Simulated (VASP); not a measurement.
# GaTc (P-6m2) in VASP: notebook, part 2 of 3

VASP 6.6.1.

### 3 Single point, LDA

INCAR reads:

```
SYSTEM = GaTc
ALGO     = Normal         ! electronic algorithm
EDIFF    = 1E-6           ! SCF threshold, eV
ENCUT    = 520            ! plane-wave cutoff, eV
ISIF     = 2              ! what is computed and relaxed
ISMEAR   = -1             ! smearing method
LASPH    = .True.         ! aspherical terms in the spheres
LCHARG   = .True.         ! write CHGCAR
LELF     = .True.         ! ELF
LREAL    = .False.        ! projectors in reciprocal space
LVHAR    = .True.       
LWAVE    = .False.        ! write WAVECAR
NBANDS   = 20             ! bands
NELM     = 100            ! most SCF steps
PREC     = Accurate       ! precision mode
SIGMA    = 0.1            ! smearing width, eV
```

KPOINTS reads:

```
k-points
0
Gamma
  14 14 9
  0 0 0
```

POSCAR reads:

```
GaTc
1.0
    2.7635743333      0.0000000000      0.0000000000
   -1.3817871667      2.3933255333      0.0000000000
    0.0000000000      0.0000000000      4.3622646849
Ga Tc
1 1
Direct
    0.6666666667      0.3333333333      0.5000000000
    0.3333333333      0.6666666667      0.0000000000
```

Potentials or basis: VASP PAW LDA potentials, release 64 (Ga_d, Tc_pv).

On the command line:

```
> cat potpaw_LDA.64/Ga_d/POTCAR potpaw_LDA.64/Tc_pv/POTCAR > POTCAR
> mpirun -np 1 vasp_std > vasp.out
```

OUTCAR:

```text
SYSTEM = GaTc
   EDIFF = 1E-6
   ENCUT = 520
   ISIF = 2
   ISMEAR = -1
   LASPH = .True.
   LREAL = .False.
   NELM = 100
   PREC = Accurate

 ion  position               nearest neighbor table
   1  0.667  0.333  0.500-   2 2.70   2 2.70   2 2.70   2 2.70   2 2.70   2 2.70
   2  0.333  0.667  0.000-   1 2.70   1 2.70   1 2.70   1 2.70   1 2.70   1 2.70

  LATTYP: Found a hexagonal cell.
 ALAT       =     2.7635743333
 C/A-ratio  =     1.5784864667

  Lattice vectors:

 A1 = (   2.7635743333,   0.0000000000,   0.0000000000)
 A2 = (  -1.3817871667,   2.3933255333,   0.0000000000)
 A3 = (   0.0000000000,   0.0000000000,   4.3622646849)

Analysis of symmetry for initial positions (statically):
=====================================================================
 Subroutine PRICEL returns:
 Original cell was already a primitive cell.

 Routine SETGRP: Setting up the symmetry group for a
 hexagonal supercell.

 Subroutine GETGRP returns: Found 12 space group operations
 (whereof 12 operations were pure point group operations)
 out of a pool of 24 trial point group operations.

The static configuration has the point symmetry D_3h.

Analysis of symmetry for dynamics (positions and initial velocities):
=====================================================================
 Subroutine PRICEL returns:
 Original cell was already a primitive cell.

 Routine SETGRP: Setting up the symmetry group for a
 hexagonal supercell.

 Subroutine GETGRP returns: Found 12 space group operations
 (whereof 12 operations were pure point group operations)
 out of a pool of 24 trial point group operations.

The dynamic configuration has the point symmetry D_3h.

 Subroutine INISYM returns: Found 12 space group operations
 (whereof 12 operations are pure point group operations),
 and found     1 'primitive' translations

----------------------------------------------------------------------------------------

                                     Primitive cell

[... 107 lines left out ...]
   IALGO  =     38    algorithm
   IMIX   =      4    mixing-type and parameters
     AMIX     =   0.40;   BMIX     =  1.00
     AMIX_MAG =   1.60;   BMIX_MAG =  1.00
  volume/ion in A,a.u.               =      14.43        97.35
  Fermi-wavevector in a.u.,A,eV,Ry     =   1.581264  2.988155 34.019938  2.500395
  Thomas-Fermi vector in A             =   2.681366
   LORBIT       =      0    0 simple, 1 ext, 2 COOP (PROOUT), +10 PAW based schemes
   GGA     = CA    functional components
   LHFCALC =     F    Hartree Fock is set to
   AEXX    =    0.0000 exact exchange contribution
   IVDW    =     0    specifies the selected vdW correction
   LEPSILON=     F    determine dielectric tensor
   LRPA    =     F    only Hartree local field effects (RPA)
 non-spin polarized calculation
  energy-cutoff  :      520.00
  volume of cell :       28.85
 maximum number of plane-waves:       790
 NGX is ok and might be reduce to    24
   NGX = 11   NGY = 11   NGZ = 17

 number of electron      25.9999999 magnetization

 Free energy of the ion-electron system (eV)
  ---------------------------------------------------
  ext. energy  EPLUGINS =         0.00000000
  ---------------------------------------------------
  free energy    TOTEN  =       -15.44670422 eV

  energy without entropy =      -15.38767308  energy(sigma->0) =      -15.41718865

 E-fermi :  10.1691     XC(G=0): -13.3881

 val. band max:       10.1624957766   @ k =   0.3571   0.0714   0.0000
 cond. band min:      10.1698005761   @ k =   0.3571   0.0000   0.3333
 fundamental gap:      0.0073047995
 Fermi energy:        10.1691479330

 k-point     1 :       0.0000    0.0000    0.0000
  band No.  band energies     occupation
      1     -28.5559      2.00000
      2     -28.0385      2.00000
      3     -28.0385      2.00000
      4      -4.9281      2.00000
      5      -4.8876      2.00000
      6      -4.8876      2.00000
[... 541 lines left out ...]
     19      21.1643      0.00000
     20      22.5111      0.00000

 [... further k-points ...]

------------------------ aborting loop because EDIFF is reached ----------------------------------------

  FORCE on cell =-STRESS in cart. coord.  units (eV):
  Direction    XX          YY          ZZ          XY          YZ          ZX
  --------------------------------------------------------------------------------------
  -------------------------------------------------------------------------------------
  Total       -0.2332883     -0.2332883     -3.4788293      0.0000000     -0.0000000      0.0000000
  in kB      -12.9544368    -12.9544363   -193.1784895      0.0000000     -0.0000000      0.0000000
  external PRESSURE =     -73.0291208 kB  Pullay stress =       0.0000000 kB

 VOLUME and BASIS-vectors are now :
 -----------------------------------------------------------------------------
  energy-cutoff  :      520.00
  volume of cell :       28.85
      direct lattice vectors                 reciprocal lattice vectors
     2.763574333  0.000000000  0.000000000     0.361850227  0.208914330  0.000000000
    -1.381787167  2.393325533  0.000000000     0.000000000  0.417828660  0.000000000
     0.000000000  0.000000000  4.362264685     0.000000000  0.000000000  0.229238726

 POSITION                                       TOTAL-FORCE (eV/Angst)
 -----------------------------------------------------------------------------------
      1.38179      0.79778      2.18113         0.000000      0.000000      0.000000
     -0.00000      1.59555      0.00000        -0.000000      0.000000      0.000000
 -----------------------------------------------------------------------------------
    total drift:                                0.000000      0.000000      0.000000

  FREE ENERGIE OF THE ION-ELECTRON SYSTEM (eV)
  ---------------------------------------------------
  free  energy   TOTEN  =       -15.4467042166 eV

  energy  without entropy=      -15.3876730788  energy(sigma->0) =      -15.41718865
```

stdout:

```text
POSCAR found type information on POSCAR GaTc
 POSCAR found :  2 types and       2 ions
 scaLAPACK will be used
 LDA part: xc-table for (Slater(with rela. corr.)+CA(PZ))
 , standard interpolation
 POSCAR, INCAR and KPOINTS ok, starting setup
 FFT: planning ... GRIDC
 FFT: planning ... GRID_SOFT
 FFT: planning ... GRID
 WAVECAR not read
 entering main loop
```

It took 53 s on 1 thread of AMD EPYC 7R43 (Zen 3), shared host; peak memory 0.15 GiB.

What came out:

- Free energy: -15.4467 eV
- Pressure: -7.3 GPa
- Band gap on the k mesh: zero (bands 13 and 14 overlap by 1.15 eV)

Stress tensor (GPa, compression positive):
```
 -1.30   0.00   0.00
  0.00  -1.30   0.00
  0.00   0.00 -19.32
```

Caveat: the stress differs along the axes, from -19 to -1 GPa.

[end of part 2 of 3]
